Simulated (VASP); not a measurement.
# Ba (Im-3m) in VASP: a series of runs

The runs below take Ba through single point, with PBEsol, PBE.

All numbers are computed with VASP 6.6.1; they aren't measurements. Logs are shortened: lines on timing, memory, paths and dates and some standing lists are left out, and cuts for length are marked.

### 1 The cell of the first run

The structure is cubic, space group Im-3m (No. 229). Conventional cell: a = 5.245 Å, b = 5.245 Å, c = 5.245 Å, α = 90.00°, β = 90.00°, γ = 90.00°.

### 2 Single point, PBEsol (strained)

File INCAR:

```
SYSTEM = Ba
PREC = Accurate
ENCUT = 500
EDIFF = 1E-6
ISMEAR = 0
SIGMA = 0.1
LREAL = .FALSE.
LASPH = .TRUE.
NELM = 120
ALGO = Normal
ISIF = 2
LWAVE = .FALSE.
LCHARG = .FALSE.
GGA = PS
NBANDS = 11
GGA_COMPAT = .FALSE.
```

File KPOINTS:

```
regular mesh
0
G
  12 12 12
  0 0 0
```

File POSCAR:

```
Ba
1.0
   -2.6226000000      2.6226000000      2.6226000000
    2.6226000000     -2.6226000000      2.6226000000
    2.6226000000      2.6226000000     -2.6226000000
Ba
1
Direct
    0.0000000000      0.0000000000      0.0000000000
```

Potentials or basis: VASP PAW PBE potentials, release 64 (Ba_sv).

On the command line:

```bash
$ cat potpaw_PBE.64/Ba_sv/POTCAR > POTCAR
$ mpirun -np 1 vasp_std > vasp.out
```

OUTCAR:

```text
SYSTEM = Ba
   PREC = Accurate
   ENCUT = 500
   EDIFF = 1E-6
   ISMEAR = 0
   LREAL = .FALSE.
   LASPH = .TRUE.
   NELM = 120
   ISIF = 2
   GGA = PS

 ion  position               nearest neighbor table
   1  0.000  0.000  0.000-

  LATTYP: Found a body centered cubic cell.
 ALAT       =     5.2452000000

  Lattice vectors:

 A1 = (  -2.6226000000,   2.6226000000,   2.6226000000)
 A2 = (   2.6226000000,  -2.6226000000,   2.6226000000)
 A3 = (   2.6226000000,   2.6226000000,  -2.6226000000)

Analysis of symmetry for initial positions (statically):
=====================================================================
 Subroutine PRICEL returns:
 Original cell was already a primitive cell.

 Routine SETGRP: Setting up the symmetry group for a
 body centered cubic supercell.

 Subroutine GETGRP returns: Found 48 space group operations
 (whereof 48 operations were pure point group operations)
 out of a pool of 48 trial point group operations.

The static configuration has the point symmetry O_h .

Analysis of symmetry for dynamics (positions and initial velocities):
=====================================================================
 Subroutine PRICEL returns:
 Original cell was already a primitive cell.

 Routine SETGRP: Setting up the symmetry group for a
 body centered cubic supercell.

 Subroutine GETGRP returns: Found 48 space group operations
 (whereof 48 operations were pure point group operations)
 out of a pool of 48 trial point group operations.

The dynamic configuration has the point symmetry O_h .

 Subroutine INISYM returns: Found 48 space group operations
 (whereof 48 operations are pure point group operations),
 and found     1 'primitive' translations

----------------------------------------------------------------------------------------

                                     Primitive cell

  volume of cell :      72.1533

  direct lattice vectors                    reciprocal lattice vectors
    -2.622600000  2.622600000  2.622600000     0.000000000  0.190650500  0.190650500
     2.622600000 -2.622600000  2.622600000     0.190650500  0.000000000  0.190650500
     2.622600000  2.622600000 -2.622600000     0.190650500  0.190650500  0.000000000

  length of vectors
     4.542476448  4.542476448  4.542476448     0.269620522  0.269620522  0.269620522

  position of ions in fractional coordinates (direct lattice)
     0.000000000  0.000000000  0.000000000

  ion indices of the primitive-cell ions
   primitive index   ion index
                 1           1

----------------------------------------------------------------------------------------

 KPOINTS: regular mesh

Automatic generation of k-mesh.
 Grid dimensions read from file:
 generate k-points for:   12   12   12

 Generating k-lattice:

  Cartesian coordinates                     Fractional coordinates (reciprocal lattice)
     0.000000000  0.015887542  0.015887542     0.083333333  0.000000000  0.000000000
     0.015887542  0.000000000  0.015887542     0.000000000  0.083333333  0.000000000
     0.015887542  0.015887542  0.000000000     0.000000000  0.000000000  0.083333333

  Length of vectors
     0.022468377  0.022468377  0.022468377

  Shift w.r.t. Gamma in fractional coordinates (k-lattice)
     0.000000000  0.000000000  0.000000000

 Subroutine IBZKPT returns following result:
 ===========================================

 Found     72 irreducible k-points:

 Following reciprocal coordinates:
            Coordinates               Weight
  0.000000  0.000000  0.000000      1.000000
  0.083333  0.000000  0.000000     12.000000
  0.166667  0.000000  0.000000     12.000000
  0.250000  0.000000  0.000000     12.000000
  0.333333  0.000000  0.000000     12.000000
  0.416667  0.000000  0.000000     12.000000
[... 16 lines left out ...]
  0.333333  0.083333  0.083333     24.000000
  0.416667  0.083333  0.083333     12.000000
 [... further k-points ...]
   k-points           NKPTS =     72   k-points in BZ     NKDIM =     72   number of bands    NBANDS=     11
   number of dos      NEDOS =    301   number of ions     NIONS =      1
   total plane-waves  NPLWV =  46656
   dimension x,y,z NGX =    36 NGY =   36 NGZ =   36
   dimension x,y,z NGXF=    72 NGYF=   72 NGZF=   72
   ions per type =               1
   NGX,Y,Z   is equivalent  to a cutoff of  13.18, 13.18, 13.18 a.u.
   NGXF,Y,Z  is equivalent  to a cutoff of  26.35, 26.35, 26.35 a.u.
 SYSTEM =  Ba
   PREC   = accura    normal or accurate (medium, high low for compatibility)
   ISTART =      0    job   : 0-new  1-cont  2-samecut
   ICHARG =      2    charge: 1-file 2-atom 10-const
   ISPIN  =      1    spin polarized calculation?
   LNONCOLLINEAR =      F non collinear calculations
   LSORBIT =      F    spin-orbit coupling
   LASPH  =      T    aspherical Exc in radial PAW
   ENCUT  =  500.0 eV  36.75 Ry    6.06 a.u.   8.28  8.28  8.28*2*pi/ulx,y,z
   NELM   =    120;   NELMIN=  2; NELMDL= -5     # of ELM steps
   EDIFF  = 0.1E-05   stopping-criterion for ELM
   LREAL  =      F    real-space projection
   EDIFFG = 0.1E-04   stopping-criterion for IOM
   NSW    =      0    number of steps for IOM
   IBRION =     -1    ionic relax: 0-MD 1-quasi-New 2-CG
   NFREE  =      0    steps in history (QN), initial steepest desc. (CG)
   ISIF   =      2    stress and relaxation
   ISYM   =      2    0-nonsym 1-usesym 2-fastsym
   POTIM  = 0.5000    time-step for ionic-motion
   TEBEG  =    0.0;   TEEND  =   0.0 temperature during run
   PSTRESS=    0.0 pullay stress
   NELECT =      10.0000    total number of electrons
   NUPDOWN=      -1.0000    fix difference up-down
   EMIN   =  10.00;   EMAX   =-10.00  energy-range for DOS
   EFERMI =   0.00;   METHOD = LEGACY
   ISMEAR =     0;   SIGMA  =   0.10  broadening in eV -4-tet -1-fermi 0-gaus
   EFERMI_NEDOS =   21; number of points for ismear=-14 and -15
   IALGO  =     38    algorithm
   IMIX   =      4    mixing-type and parameters
     AMIX     =   0.40;   BMIX     =  1.00
     AMIX_MAG =   1.60;   BMIX_MAG =  1.00
  volume/ion in A,a.u.               =      72.15       486.91
  Fermi-wavevector in a.u.,A,eV,Ry     =   0.847207  1.600989  9.765709  0.717759
  Thomas-Fermi vector in A             =   1.962676
   LORBIT       =      0    0 simple, 1 ext, 2 COOP (PROOUT), +10 PAW based schemes
   GGA     = PS    functional components
   LHFCALC =     F    Hartree Fock is set to
   AEXX    =    0.0000 exact exchange contribution
   IVDW    =     0    specifies the selected vdW correction
   LEPSILON=     F    determine dielectric tensor
   LRPA    =     F    only Hartree local field effects (RPA)
 non-spin polarized calculation
 Gauss-broadening in eV      SIGMA  =   0.10
  energy-cutoff  :      500.00
  volume of cell :       72.15
 maximum number of plane-waves:      1878
 NGX is ok and might be reduce to    36

 number of electron      10.0000001 magnetization

 Free energy of the ion-electron system (eV)
  ---------------------------------------------------
  ext. energy  EPLUGINS =         0.00000000
  ---------------------------------------------------
  free energy    TOTEN  =        -2.08255448 eV

  energy without entropy =       -2.07636405  energy(sigma->0) =       -2.07945926

 E-fermi :   1.1244     XC(G=0):  -7.0792

 val. band max:        1.1176210662   @ k =   0.3333   0.1667   0.1667
 cond. band min:       1.1380696165   @ k =   0.3333   0.2500   0.0833
 fundamental gap:      0.0204485503
 Fermi energy:         1.1244400835

 k-point     1 :       0.0000    0.0000    0.0000
  band No.  band energies     occupation
      1     -27.9878      2.00000
      2     -12.9773      2.00000
      3     -12.9773      2.00000
      4     -12.9773      2.00000
      5      -1.5584      2.00000
      6       2.7796      0.00000
      7       2.7796      0.00000
      8       2.7796      0.00000
      9       4.0364      0.00000
     10       4.0364      0.00000
     11       7.6764      0.00000

 k-point     2 :       0.0833    0.0000    0.0000
  band No.  band energies     occupation
      1     -27.9862      2.00000
      2     -12.9982      2.00000
      3     -12.9840      2.00000
      4     -12.9773      2.00000
      5      -1.4466      2.00000
      6       2.6900      0.00000
      7       2.7316      0.00000
      8       2.8925      0.00000
      9       3.8955      0.00000
     10       4.0315      0.00000
     11       7.7980      0.00000

 k-point     3 :       0.1667    0.0000    0.0000
  band No.  band energies     occupation
      1     -27.9819      2.00000
      2     -13.0544      2.00000
      3     -13.0021      2.00000
      4     -12.9774      2.00000
      5      -1.1288      2.00000
      6       2.4710      0.00000
      7       2.5208      0.00000
      8       3.2262      0.00000
      9       3.7481      0.00000
     10       4.0373      0.00000
     11       8.0147      0.00000

 k-point     4 :       0.2500    0.0000    0.0000
  band No.  band energies     occupation
      1     -27.9760      2.00000
      2     -13.1294      2.00000
      3     -13.0267      2.00000
      4     -12.9776      2.00000
      5      -0.6619      2.00000
      6       2.1872      0.00000
      7       2.2159      0.00000
      8       3.7633      0.00000
      9       3.8068      0.00000
     10       4.0933      0.00000
     11       7.8040      0.00000

 k-point     5 :       0.3333    0.0000    0.0000
  band No.  band energies     occupation
      1     -27.9701      2.00000
      2     -13.2023      2.00000
      3     -13.0510      2.00000
      4     -12.9778      2.00000
      5      -0.1623      2.00000
      6       1.9496      0.00000
      7       1.9961      0.00000
      8       3.9395      0.00000
      9       4.2191      0.00000
     10       4.4667      0.00000
     11       7.1762      0.00000
[... 211 lines left out ...]
 k-point    21 :       0.1667    0.0833    0.0833
  band No.  band energies     occupation
      1     -27.9743      2.00000
      2     -13.1516      2.00000
      3     -13.0193      2.00000
      4     -12.9941      2.00000
      5      -0.4709      2.00000
      6       2.0252      0.00000
      7       2.0598      0.00000
      8       3.9266      0.00000
      9       4.1185      0.00000
     10       4.1352      0.00000
     11       8.0960      0.00000

 k-point    22 :       0.2500    0.0833    0.0833
  band No.  band energies     occupation
      1     -27.9691      2.00000
      2     -13.2046      2.00000
      3     -13.0519      2.00000
      4     -12.9958      2.00000
      5       0.0399      2.00000
      6       1.8174      0.00000
      7       1.8678      0.00000
      8       4.0305      0.00000
      9       4.2818      0.00000
     10       4.8096      0.00000
     11       7.1557      0.00000

 k-point    23 :       0.3333    0.0833    0.0833
  band No.  band energies     occupation
      1     -27.9653      2.00000
      2     -13.2407      2.00000
      3     -13.0778      2.00000
      4     -12.9970      2.00000
      5       0.4152      2.00000
      6       1.7489      0.00000
      7       1.8195      0.00000
      8       4.0823      0.00000
      9       4.4253      0.00000
     10       5.4640      0.00000
     11       6.3253      0.00000

 k-point    24 :       0.4167    0.0833    0.0833
  band No.  band energies     occupation
      1     -27.9639      2.00000
      2     -13.2533      2.00000
      3     -13.0876      2.00000
      4     -12.9975      2.00000
      5       0.5292      2.00000
      6       1.7088      0.00000
      7       1.9066      0.00000
      8       4.0515      0.00000
      9       4.4909      0.00000
     10       5.8943      0.00000
     11       5.9151      0.00000

 [... further k-points ...]
[... 5 lines left out ...]
  --------------------------------------------------------------------------------------
  -------------------------------------------------------------------------------------
  Total       -0.6453605     -0.6453605     -0.6453605     -0.0000000      0.0000000      0.0000000
  in kB      -14.3303494    -14.3303494    -14.3303494     -0.0000000      0.0000000      0.0000000
  external PRESSURE =     -14.3303494 kB  Pullay stress =       0.0000000 kB

 VOLUME and BASIS-vectors are now :
 -----------------------------------------------------------------------------
  energy-cutoff  :      500.00
  volume of cell :       72.15
      direct lattice vectors                 reciprocal lattice vectors
    -2.622600000  2.622600000  2.622600000     0.000000000  0.190650500  0.190650500
     2.622600000 -2.622600000  2.622600000     0.190650500  0.000000000  0.190650500
     2.622600000  2.622600000 -2.622600000     0.190650500  0.190650500  0.000000000

 POSITION                                       TOTAL-FORCE (eV/Angst)
 -----------------------------------------------------------------------------------
      0.00000      0.00000      0.00000         0.000000      0.000000      0.000000
 -----------------------------------------------------------------------------------
    total drift:                               -0.000000      0.000000      0.000000

  FREE ENERGIE OF THE ION-ELECTRON SYSTEM (eV)
  ---------------------------------------------------
  free  energy   TOTEN  =        -2.0825544752 eV

  energy  without entropy=       -2.0763640472  energy(sigma->0) =       -2.07945926
```

Run time: 60 s. Hardware: 1 thread of Intel Xeon 8481C, shared host; peak memory 0.22 GiB.

What came out:

- Free energy: -2.0826 eV
- Pressure: -1.4 GPa
- Band gap on the k mesh: zero (bands 5 and 6 overlap by 0.78 eV)

Caveat: the cell differs from its parent crystal (strained); the PAW data sets were made with another functional, which shifts forces and pressure a little; spin-orbit coupling is left out, which moves the levels of the heavy elements.

### 3 Single point, PBE (strained)

File INCAR:

```
SYSTEM = Ba
  PREC = Accurate
  ENCUT = 500
  EDIFF = 1E-6
  ISMEAR = 0
  SIGMA = 0.1
  LREAL = .False.
  LASPH = .True.
  NELM = 120
  ALGO = Normal
  ISIF = 2
  LWAVE = .False.
  LCHARG = .False.
  GGA = PE
  NBANDS = 11
  GGA_COMPAT = .False.
```

File KPOINTS:

```
Automatic mesh
0
Gamma
  12 12 12
  0 0 0
```

File POSCAR:

```
Ba
1.0
   -2.6241250000      2.6241250000      2.6241250000
    2.6241250000     -2.6241250000      2.6241250000
    2.6241250000      2.6241250000     -2.6241250000
Ba
1
Direct
    0.0000000000      0.0000000000      0.0000000000
```

Potentials or basis: VASP PAW PBE potentials, release 64 (Ba_sv).

On the command line:

```bash
$ cat potpaw_PBE.64/Ba_sv/POTCAR > POTCAR
$ mpirun -np 1 vasp_std > vasp.out
```

Wall time 27 s (1 thread of Intel Xeon 8481C, shared host); peak memory 0.23 GiB.

The run converged. Its results:

| Item | Value |
| --- | --- |
| Free energy | -1.8840 eV |
| Pressure | -0.9 GPa |
| Band gap on the k mesh | zero (bands 5 and 6 overlap by 0.79 eV) |

Levels at points of the mesh, in eV from the Fermi level:
```csv
k point,band 1,band 2,band 3,band 4,band 5,band 6,band 7,band 8,band 9,band 10
"(0.00, 0.00, 0.00)",-29.14,-14.15,-14.15,-14.15,-2.67,1.67,1.67,1.67,2.90,2.90
"(0.50, 0.00, 0.00)",-29.11,-14.44,-14.24,-14.15,-0.82,0.69,0.89,2.82,3.34,4.53
"(0.50, 0.50, 0.50)",-29.10,-14.35,-14.35,-14.35,-0.38,-0.38,3.73,3.73,3.73,4.13
```

Caveat: the cell differs from its parent crystal (strained); spin-orbit coupling is left out, which moves the levels of the heavy elements.

The gap in the log of VASP goes by the Fermi energy; the results here count the filled bands.